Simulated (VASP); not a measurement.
# CuI (F-43m) in VASP: further runs

Runs on CuI. Level: r2SCAN. Tasks: single point.

Everything below comes from runs of VASP 6.6.1. Logs are shortened: lines on timing, memory, paths and dates and some standing lists are left out, and cuts for length are marked.

**1. The cell of the first run**

Symmetry: F-43m, No. 216, cubic system. The conventional cell has a = 6.022 Å, b = 6.022 Å, c = 6.022 Å, α = 90.00°, β = 90.00°, γ = 90.00°. Cu (site symmetry -43m) has 4 I at 2.61 Å within 3.4 Å. Within 3.4 Å of I (site symmetry -43m) lie 4 Cu at 2.61 Å.

**2. Single point, r2SCAN**

The input, POSCAR:

```
CuI
1.0
    0.0000000000      3.0111537494      3.0111537494
    3.0111537494      0.0000000000      3.0111537494
    3.0111537494      3.0111537494      0.0000000000
Cu I
1 1
Direct
    0.2500000000      0.2500000000      0.2500000000
    0.0000000000      0.0000000000      0.0000000000
```

The input, INCAR.step1:

```
SYSTEM = CuI
ALGO = Normal ; EDIFF = 1E-5
ENCUT = 660 ; GGA = PE
GGA_COMPAT = .FALSE. ; ISMEAR = 0
LASPH = .TRUE. ; LCHARG = .FALSE.
LREAL = .FALSE. ; LWAVE = .TRUE.
NBANDS = 16 ; NELM = 120
PREC = Accurate ; SIGMA = 0.01
```

The input, INCAR.step2:

```
SYSTEM = CuI
ALGO = Normal ; EDIFF = 1E-6
ENCUT = 660 ; GGA_COMPAT = .FALSE.
ISIF = 2 ; ISMEAR = 0
ISTART = 1 ; LASPH = .TRUE.
LCHARG = .FALSE. ; LMIXTAU = .TRUE.
LREAL = .FALSE. ; LWAVE = .FALSE.
METAGGA = R2SCAN ; NBANDS = 16
NELM = 120 ; PREC = Accurate
SIGMA = 0.01
```

The input, KPOINTS:

```
k-points
0
G
  6 6 6
  0 0 0
```

Potentials or basis: VASP PAW PBE potentials, release 64 (Cu, I).

Command:

```console
cat potpaw_PBE.64/Cu/POTCAR potpaw_PBE.64/I/POTCAR > POTCAR
cp INCAR.step1 INCAR
mpirun -np 1 vasp_std > vasp.out
cp INCAR.step2 INCAR
mpirun -np 1 vasp_std > vasp.out
```

OUTCAR:

```text
SYSTEM = CuI
   EDIFF = 1E-6
   ENCUT = 660
   ISIF = 2
   ISMEAR = 0
   ISTART = 1
   LASPH = .TRUE.
   LREAL = .FALSE.
   METAGGA = R2SCAN
   NELM = 120
   PREC = Accurate

 ion  position               nearest neighbor table
   1  0.250  0.250  0.250-   2 2.61   2 2.61   2 2.61   2 2.61
   2  0.000  0.000  0.000-   1 2.61   1 2.61   1 2.61   1 2.61

  LATTYP: Found a face centered cubic cell.
 ALAT       =     6.0223074988

  Lattice vectors:

 A1 = (   0.0000000000,   3.0111537494,   3.0111537494)
 A2 = (   3.0111537494,   0.0000000000,   3.0111537494)
 A3 = (   3.0111537494,   3.0111537494,   0.0000000000)

Analysis of symmetry for initial positions (statically):
=====================================================================
 Subroutine PRICEL returns:
 Original cell was already a primitive cell.

 Routine SETGRP: Setting up the symmetry group for a
 face centered cubic supercell.

 Subroutine GETGRP returns: Found 24 space group operations
 (whereof 24 operations were pure point group operations)
 out of a pool of 48 trial point group operations.

The static configuration has the point symmetry T_d .

Analysis of symmetry for dynamics (positions and initial velocities):
=====================================================================
 Subroutine PRICEL returns:
 Original cell was already a primitive cell.

 Routine SETGRP: Setting up the symmetry group for a
 face centered cubic supercell.

 Subroutine GETGRP returns: Found 24 space group operations
 (whereof 24 operations were pure point group operations)
 out of a pool of 48 trial point group operations.

The dynamic configuration has the point symmetry T_d .

 Subroutine INISYM returns: Found 24 space group operations
 (whereof 24 operations are pure point group operations),
 and found     1 'primitive' translations

----------------------------------------------------------------------------------------

                                     Primitive cell

  volume of cell :      54.6045

  direct lattice vectors                    reciprocal lattice vectors
     0.000000000  3.011153749  3.011153749    -0.166049309  0.166049309  0.166049309
     3.011153749  0.000000000  3.011153749     0.166049309 -0.166049309  0.166049309
     3.011153749  3.011153749  0.000000000     0.166049309  0.166049309 -0.166049309

  length of vectors
     4.258414471  4.258414471  4.258414471     0.287605840  0.287605840  0.287605840

[... 70 lines left out ...]
   NELM   =    120;   NELMIN=  2; NELMDL=  0     # of ELM steps
   EDIFF  = 0.1E-05   stopping-criterion for ELM
   LREAL  =      F    real-space projection
   EDIFFG = 0.1E-04   stopping-criterion for IOM
   NSW    =      0    number of steps for IOM
   IBRION =     -1    ionic relax: 0-MD 1-quasi-New 2-CG
   NFREE  =      0    steps in history (QN), initial steepest desc. (CG)
   ISIF   =      2    stress and relaxation
   ISYM   =      2    0-nonsym 1-usesym 2-fastsym
   POTIM  = 0.5000    time-step for ionic-motion
   TEBEG  =    0.0;   TEEND  =   0.0 temperature during run
   PSTRESS=    0.0 pullay stress
   NELECT =      18.0000    total number of electrons
   NUPDOWN=      -1.0000    fix difference up-down
   EMIN   =  10.00;   EMAX   =-10.00  energy-range for DOS
   EFERMI =   0.00;   METHOD = LEGACY
   ISMEAR =     0;   SIGMA  =   0.01  broadening in eV -4-tet -1-fermi 0-gaus
   EFERMI_NEDOS =   21; number of points for ismear=-14 and -15
   IALGO  =     38    algorithm
   IMIX   =      4    mixing-type and parameters
     AMIX     =   0.40;   BMIX     =  1.00
     AMIX_MAG =   1.60;   BMIX_MAG =  1.00
  volume/ion in A,a.u.               =      27.30       184.24
  Fermi-wavevector in a.u.,A,eV,Ry     =   1.130896  2.137084 17.400847  1.278926
  Thomas-Fermi vector in A             =   2.267594
   LORBIT       =      0    0 simple, 1 ext, 2 COOP (PROOUT), +10 PAW based schemes
   METAGGA = R2SCAN    functional components
   LHFCALC =     F    Hartree Fock is set to
   AEXX    =    0.0000 exact exchange contribution
   IVDW    =     0    specifies the selected vdW correction
   LEPSILON=     F    determine dielectric tensor
   LRPA    =     F    only Hartree local field effects (RPA)
 non-spin polarized calculation
 Gauss-broadening in eV      SIGMA  =   0.01
  energy-cutoff  :      660.00
  volume of cell :       54.60
 maximum number of plane-waves:      2126
   NGX = 17   NGY = 17   NGZ = 17

 number of electron      17.9999998 magnetization

 Free energy of the ion-electron system (eV)
  ---------------------------------------------------
  ext. energy  EPLUGINS =         0.00000000
  ---------------------------------------------------
  free energy    TOTEN  =       -35.79609501 eV

  energy without entropy =      -35.79609501  energy(sigma->0) =      -35.79609501

 E-fermi :   4.5689     XC(G=0):  -9.5490

 val. band max:        4.4804941744   @ k =   0.0000   0.0000   0.0000
 cond. band min:       6.1547310339   @ k =   0.0000   0.0000   0.0000
 fundamental gap:      1.6742368595
 Fermi energy:         4.5689468689

 k-point     1 :       0.0000    0.0000    0.0000
  band No.  band energies     occupation
      1     -10.1542      2.00000
      2       0.5875      2.00000
      3       0.5875      2.00000
      4       0.5875      2.00000
      5       2.5609      2.00000
      6       2.5609      2.00000
[... 281 lines left out ...]
      3      -0.0908      2.00000
      4       0.3838      2.00000
      5       2.4987      2.00000
      6       2.5073      2.00000
[... 8 lines left out ...]
     15      16.5925      0.00000
     16      17.2638      0.00000

------------------------ aborting loop because EDIFF is reached ----------------------------------------

  FORCE on cell =-STRESS in cart. coord.  units (eV):
  Direction    XX          YY          ZZ          XY          YZ          ZX
  --------------------------------------------------------------------------------------
  -------------------------------------------------------------------------------------
  Total       -0.0117860     -0.0117860     -0.0117860      0.0000000      0.0000000     -0.0000000
  in kB       -0.3458190     -0.3458190     -0.3458190      0.0000000      0.0000000     -0.0000000
  external PRESSURE =      -0.3458190 kB  Pullay stress =       0.0000000 kB

 VOLUME and BASIS-vectors are now :
 -----------------------------------------------------------------------------
  energy-cutoff  :      660.00
  volume of cell :       54.60
      direct lattice vectors                 reciprocal lattice vectors
     0.000000000  3.011153749  3.011153749    -0.166049309  0.166049309  0.166049309
     3.011153749  0.000000000  3.011153749     0.166049309 -0.166049309  0.166049309
     3.011153749  3.011153749  0.000000000     0.166049309  0.166049309 -0.166049309

 POSITION                                       TOTAL-FORCE (eV/Angst)
 -----------------------------------------------------------------------------------
      1.50558      1.50558      1.50558         0.000000      0.000000      0.000000
      0.00000      0.00000      0.00000        -0.000000     -0.000000     -0.000000
 -----------------------------------------------------------------------------------
    total drift:                               -0.000000     -0.000000     -0.000000

  FREE ENERGIE OF THE ION-ELECTRON SYSTEM (eV)
  ---------------------------------------------------
  free  energy   TOTEN  =       -35.7960950109 eV

  energy  without entropy=      -35.7960950109  energy(sigma->0) =      -35.79609501
```

Run time: 94 s. Hardware: 1 thread of Intel Xeon (Emerald Rapids), shared host; peak memory 0.22 GiB.

Results:

| Quantity | Value |
| --- | --- |
| Free energy | -35.7961 eV |
| Pressure | 0.0 GPa |
| Band gap on the k mesh | 1.67 eV |

Levels at points of the mesh, in eV from the valence-band top:
```
           k point  band 5  band 6  band 7  band 8  band 9  band 10  band 11  band 12  band 13  band 14
(0.00, 0.00, 0.00)   -1.92   -1.92    0.00    0.00    0.00     1.67     5.22     5.22     5.22     8.68
(0.50, 0.00, 0.00)   -1.89   -1.89   -1.85   -0.74   -0.74     2.57     5.73     5.73     7.75     9.77
(0.50, 0.50, 0.00)   -1.96   -1.84   -1.83   -1.57   -1.57     2.90     3.17     9.94    10.51    10.51
```

Caveat: the PAW data sets were made with another functional, which shifts forces and pressure a little; spin-orbit coupling is left out, which moves the levels of the heavy elements. r2SCAN opens gaps a little over a GGA but as a rule still falls short of measured ones.

**3. Single point, r2SCAN**

This run uses another cell than the first one, of 28.14 Å³/atom.

The input, POSCAR:

```
CuI
1.0
    0.0000000000      3.0415715026      3.0415715026
    3.0415715026      0.0000000000      3.0415715026
    3.0415715026      3.0415715026      0.0000000000
Cu I
1 1
Direct
    0.2500000000      0.2500000000      0.2500000000
    0.0000000000      0.0000000000      0.0000000000
```

The input, INCAR.step1:

```
SYSTEM = CuI
PREC = Accurate
ENCUT = 660
ISMEAR = 0
SIGMA = 0.01
LREAL = .False.
LASPH = .True.
NELM = 120
NBANDS = 16
GGA = PE
ALGO = Normal
EDIFF = 1E-5
LWAVE = .True.
LCHARG = .False.
GGA_COMPAT = .False.
```

The input, INCAR.step2:

```
SYSTEM = CuI
PREC = Accurate
ENCUT = 660
EDIFF = 1E-6
ISMEAR = 0
SIGMA = 0.01
LREAL = .False.
LASPH = .True.
NELM = 120
ALGO = Normal
ISIF = 2
LWAVE = .False.
LCHARG = .False.
METAGGA = R2SCAN
LMIXTAU = .True.
NBANDS = 16
ISTART = 1
GGA_COMPAT = .False.
```

The input, KPOINTS:

```
regular mesh
0
Gamma
  6 6 6
  0 0 0
```

Potentials or basis: VASP PAW PBE potentials, release 64 (Cu, I).

Command:

```console
cat potpaw_PBE.64/Cu/POTCAR potpaw_PBE.64/I/POTCAR > POTCAR
cp INCAR.step1 INCAR
mpirun -np 1 vasp_std > vasp.out
cp INCAR.step2 INCAR
mpirun -np 1 vasp_std > vasp.out
```

Run time: 97 s. Hardware: 1 thread of Intel Xeon 8481C, shared host; peak memory 0.22 GiB.

The run converged. Its results:

| Property | Result |
| --- | --- |
| Free energy | -35.7899 eV |
| Pressure | -1.3 GPa |
| Band gap on the k mesh | 1.59 eV |

Levels at points of the mesh, in eV from the valence-band top:
```
           k point  band 6  band 7  band 8  band 9  band 10  band 11  band 12  band 13
(0.00, 0.00, 0.00)   -1.79    0.00    0.00    0.00     1.59     5.26     5.26     5.26
(0.50, 0.00, 0.00)   -1.77   -1.73   -0.70   -0.70     2.54     5.75     5.75     7.69
(0.50, 0.50, 0.00)   -1.72   -1.70   -1.46   -1.46     2.96     3.19     9.71    10.35
```

Caveat: the PAW data sets were made with another functional, which shifts forces and pressure a little; spin-orbit coupling is left out, which moves the levels of the heavy elements. r2SCAN opens gaps a little over a GGA but as a rule still falls short of measured ones.
